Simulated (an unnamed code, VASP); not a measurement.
## SnSe in VASP and in the unnamed code

INCAR

```
SYSTEM = SnSe
ALGO     = Normal         ! electronic algorithm
EDIFF    = 1E-6           ! SCF threshold, eV
ENCUT    = 520            ! plane-wave cutoff, eV
GGA      = PE             ! functional
ISIF     = 2              ! what is computed and relaxed
ISMEAR   = 0              ! smearing method
IVDW     = 12             ! dispersion correction
LASPH    = .TRUE.         ! aspherical terms in the spheres
LCHARG   = .FALSE.        ! write CHGCAR
LREAL    = .FALSE.        ! projectors in reciprocal space
LWAVE    = .FALSE.        ! write WAVECAR
NBANDS   = 28             ! bands
NELM     = 100            ! most SCF steps
PREC     = Accurate       ! precision mode
SIGMA    = 0.05           ! smearing width, eV
```

The input KPOINTS:

```
k-points
0
G
  8 8 8
  0 0 0
```

POSCAR

```
SnSe
1.0
    2.2157359224     -6.0174452371      0.0000000000
    2.2157359224      6.0174452371      0.0000000000
    0.0000000000      0.0000000000      4.0845215295
Sn Se
2 2
Direct
    0.8800000000      0.1200000000      0.2500000000
    0.1200000000      0.8800000000      0.7500000000
    0.6440000000      0.3560000000      0.2500000000
    0.3560000000      0.6440000000      0.7500000000
```

Input for the unnamed code:

```yaml
crystal:
  lattice:
    - [2.2157359224, -6.0174452371, 0.0]
    - [2.2157359224, 6.0174452371, 0.0]
    - [0.0, 0.0, 4.0845215295]
  atoms:
    - { symbol: Sn, position: [0.88, 0.12, 0.25] }
    - { symbol: Sn, position: [0.12, 0.88, 0.75] }
    - { symbol: Se, position: [0.644, 0.356, 0.25] }
    - { symbol: Se, position: [0.356, 0.644, 0.75] }
basis:
  ecutwfc: 420
kpoints:
  mp_grid: { grid: [8, 8, 8] }
hamiltonian:
  xc: pbe
  dispersion: d3bj
scf:
  occupations: { method: gaussian, width: 0.05 }
output:
  forces: true
  stress: true
  eigenvalues: true
```

Alike in both runs: task single point; functional PBE; dispersion D3(BJ); k mesh 8 × 8 × 8; occupations gaussian, width 0.05 eV; no spin polarisation.

|  | VASP | unnamed code |
| --- | --- | --- |
| version | VASP 6.6.1 | unnamed code |
| potentials or method | VASP PAW PBE potentials, release 64 (Sn_d, Se) | scalar-relativistic, plane waves, PAW |
| plane-wave cutoff (eV) | 520 | 420 |
| valence electrons in the cell | 40 | 60 |

|  | VASP | unnamed code | unnamed code less VASP |
| --- | --- | --- | --- |
| gap on the k mesh at the Fermi level (eV) | none | none | - |
| pressure (GPa) | -2.8 | -2.8 | -0.03 |
| traceless stress, the component that is largest in VASP (GPa) | 2.52 | 2.54 | +0.011 |
| rms of the force components (eV/Å) | 0.201 | 0.206 | +0.0047 |

Atom by atom the forces differ by 0.005 eV/Å (rms over components). A gap of «none» marks a metal or a gap that the smearing closes. VASP's potentials hold 40 valence electrons a cell and the unnamed code's 60, so a difference there can come from the potentials and not from the codes.

Cost of the runs:

|  | VASP | unnamed code |
| --- | --- | --- |
| wall time | not given | 16 s |
| run on | 1 core | 1 thread |
| processor | Intel Xeon 8259CL | not recorded |
| launch command | `mpirun -np 1 vasp_std > vasp.out` | `dft run input.yaml --threads 1 --pin off --max-ram 1228MiB --backend cpu --events-out ev --progress --plain --runs-dir out` |

Each time is that of a single run on a host shared with other jobs, which can slow it. A run may also have computed things that aren't shown. The unnamed code was a development build.
